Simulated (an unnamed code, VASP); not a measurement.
Ti12N12O: VASP beside the unnamed code

The input INCAR:

```
SYSTEM = Ti12N12O
PREC     = Accurate       ! precision mode
ENCUT    = 520            ! plane-wave cutoff, eV
EDIFF    = 1E-6           ! SCF threshold, eV
ISMEAR   = 0              ! smearing method
SIGMA    = 0.1            ! smearing width, eV
LREAL    = Auto         
LASPH    = .True.         ! aspherical terms in the spheres
NELM     = 60             ! most SCF steps
ALGO     = Normal         ! electronic algorithm
ISIF     = 2              ! what is computed and relaxed
LWAVE    = .False.        ! write WAVECAR
LCHARG   = .False.        ! write CHGCAR
LDIPOL   = .True.       
IDIPOL   = 3            
DIPOL    = 0.5 0.5 0.292
GGA      = PE             ! functional
IVDW     = 12             ! dispersion correction
NBANDS   = 123            ! bands
```

KPOINTS

```
regular mesh
0
Gamma
  5 5 1
  0 0 0
```

Contents of POSCAR:

```
Ti12N12O
1.0
    5.9473589866      0.0000000000      0.0000000000
    0.0000000000      5.9473589866      0.0000000000
    0.0000000000      0.0000000000     21.5533569335
Ti N O
12 12 1
Direct
    0.2500000000      0.2500000000      0.1855859397
    0.2500000000      0.7500000000      0.1855859397
    0.7500000000      0.2500000000      0.1855859397
    0.7500000000      0.7500000000      0.1855859397
    0.0000000000      0.0000000000      0.2814770362
    0.0000000000      0.5000000000      0.2814770362
    0.5000000000      0.0000000000      0.2814770362
    0.5000000000      0.5000000000      0.2814770362
    0.2500000000      0.2500000000      0.3733135280
    0.2500000000      0.7500000000      0.3733135280
    0.7500000000      0.2500000000      0.3733135280
    0.7500000000      0.7500000000      0.3733135280
    0.0000000000      0.0000000000      0.1855859397
    0.0000000000      0.5000000000      0.1855859397
    0.5000000000      0.0000000000      0.1855859397
    0.5000000000      0.5000000000      0.1855859397
    0.2500000000      0.2500000000      0.2799709833
    0.2500000000      0.7500000000      0.2799709833
    0.7500000000      0.2500000000      0.2799709833
    0.7500000000      0.7500000000      0.2799709833
    0.0000000000      0.0000000000      0.3829267505
    0.0000000000      0.5000000000      0.3829267505
    0.5000000000      0.0000000000      0.3829267505
    0.5000000000      0.5000000000      0.3829267505
    0.0000000000      0.1666666667      0.5360351508
```

Input for the unnamed code:

```yaml
crystal:
  lattice:
    - [5.9473589866, 0.0, 0.0]
    - [0.0, 5.9473589866, 0.0]
    - [0.0, 0.0, 21.5533569335]
  atoms:
    - { symbol: Ti, position: [0.25, 0.25, 0.1855859397] }
    - { symbol: Ti, position: [0.25, 0.75, 0.1855859397] }
    - { symbol: Ti, position: [0.75, 0.25, 0.1855859397] }
    - { symbol: Ti, position: [0.75, 0.75, 0.1855859397] }
    - { symbol: "N", position: [0.0, 0.0, 0.1855859397] }
    - { symbol: "N", position: [0.0, 0.5, 0.1855859397] }
    - { symbol: "N", position: [0.5, 0.0, 0.1855859397] }
    - { symbol: "N", position: [0.5, 0.5, 0.1855859397] }
    - { symbol: Ti, position: [0.0, 0.0, 0.2814770362] }
    - { symbol: Ti, position: [0.0, 0.5, 0.2814770362] }
    - { symbol: Ti, position: [0.5, 0.0, 0.2814770362] }
    - { symbol: Ti, position: [0.5, 0.5, 0.2814770362] }
    - { symbol: "N", position: [0.25, 0.25, 0.2799709833] }
    - { symbol: "N", position: [0.25, 0.75, 0.2799709833] }
    - { symbol: "N", position: [0.75, 0.25, 0.2799709833] }
    - { symbol: "N", position: [0.75, 0.75, 0.2799709833] }
    - { symbol: Ti, position: [0.25, 0.25, 0.373313528] }
    - { symbol: Ti, position: [0.25, 0.75, 0.373313528] }
    - { symbol: Ti, position: [0.75, 0.25, 0.373313528] }
    - { symbol: Ti, position: [0.75, 0.75, 0.373313528] }
    - { symbol: "N", position: [0.0, 0.0, 0.3829267505] }
    - { symbol: "N", position: [0.0, 0.5, 0.3829267505] }
    - { symbol: "N", position: [0.5, 0.0, 0.3829267505] }
    - { symbol: "N", position: [0.5, 0.5, 0.3829267505] }
    - { symbol: O, position: [0.0, 0.1666666667, 0.5360351508] }
basis:
  ecutwfc: 420
kpoints:
  mp_grid: { grid: [5, 5, 1] }
hamiltonian:
  xc: pbe
  pseudopotentials: { kind: paw, paw: { folder: soft_1 } }
  dispersion: d3bj
scf:
  occupations: { method: gaussian, width: 0.1 }
output:
  forces: true
  eigenvalues: true
efield:
  axis: 3
  dipole_correction: true
  ramp_width: 0.04
```

Alike in both runs: task single point; functional PBE; dispersion D3(BJ); k mesh 5 × 5 × 1; occupations gaussian, width 0.1 eV; no spin polarisation.

|  | VASP | unnamed code |
| --- | --- | --- |
| version | VASP 6.6.1 | unnamed code |
| potentials or method | VASP PAW PBE potentials, release 64 (Ti_sv, N, O) | scalar-relativistic, plane waves, PAW |
| plane-wave cutoff (eV) | 520 | 420 |
| valence electrons in the cell | 210 | 210 |

|  | VASP | unnamed code | unnamed code less VASP |
| --- | --- | --- | --- |
| gap on the k mesh at the Fermi level (eV) | none | none | - |
| rms of the force components (eV/Å) | 0.650 | 0.649 | -0.0003 |

A gap of «none» marks a metal or a gap that the smearing closes. The unnamed code's warnings: vacuum below fermi, vacuum density over bound.

How long it took:

- unnamed code: 145 s of wall time on 4 threads of an Arm Neoverse N1, started by `dft run input.yaml --threads 4 --pin off --max-ram 12288MiB --backend cpu --events-out ev --progress --plain --runs-dir out`.

Each run was timed once on a host shared with other jobs, which can slow it. A time includes anything else that the run computed. The unnamed code was a development build. These times show the scale of the cost.
